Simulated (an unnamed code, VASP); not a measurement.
## SiC in VASP and in the unnamed code

```
Si C
1.0
     3.14889    0.00000    0.00000
    -1.57444    2.72702    0.00000
     0.00000    0.00000   18.20000
Si C
1 1
Direct
  0.33333 0.66667 0.60821
  0.66667 0.33333 0.60851
```

Alike in both runs: task single point; functional PBE; dispersion D3(BJ); k mesh 12 × 12 × 1; occupations gaussian, width 0.04 eV; no spin polarisation.

```csv
,VASP,unnamed code
version,VASP 6.6.1,unnamed code
potentials or method,"VASP PAW PBE potentials, release 64 (Si, C), cutoff 520 eV","scalar-relativistic, plane waves, PAW"
valence electrons in the cell,8,8
```

```tsv
	VASP	unnamed code	unnamed code less VASP
gap on the k mesh at the Fermi level (eV)	2.39	2.40	+0.008
least direct gap on the mesh (eV)	2.39	2.40	+0.008
rms of the force components (eV/Å)	0.018	0.018	-0.0001
```

Atom by atom the forces differ by 0.000 eV/Å (rms over components). The unnamed code's warnings: xc potential rough in thin density.

How long it took:

|  | VASP | unnamed code |
| --- | --- | --- |
| wall time | not given | 1.3 s |
| run on | 1 core | 2 threads |
| processor | Intel Xeon Platinum 8259CL (Skylake/Cascade Lake) | Intel Xeon 6975P-C (Granite Rapids) |
| launch command | `mpirun -np 1 vasp_std > vasp.out` | `dft run input.yaml --threads 2 --pin off --max-ram 5120MiB --backend cpu --events-out ev --progress --plain --runs-dir out` |

Each run was timed once on a shared host, so it is rough. A run may also have computed things that aren't shown. The unnamed code was a development build. These times show the scale of the cost.
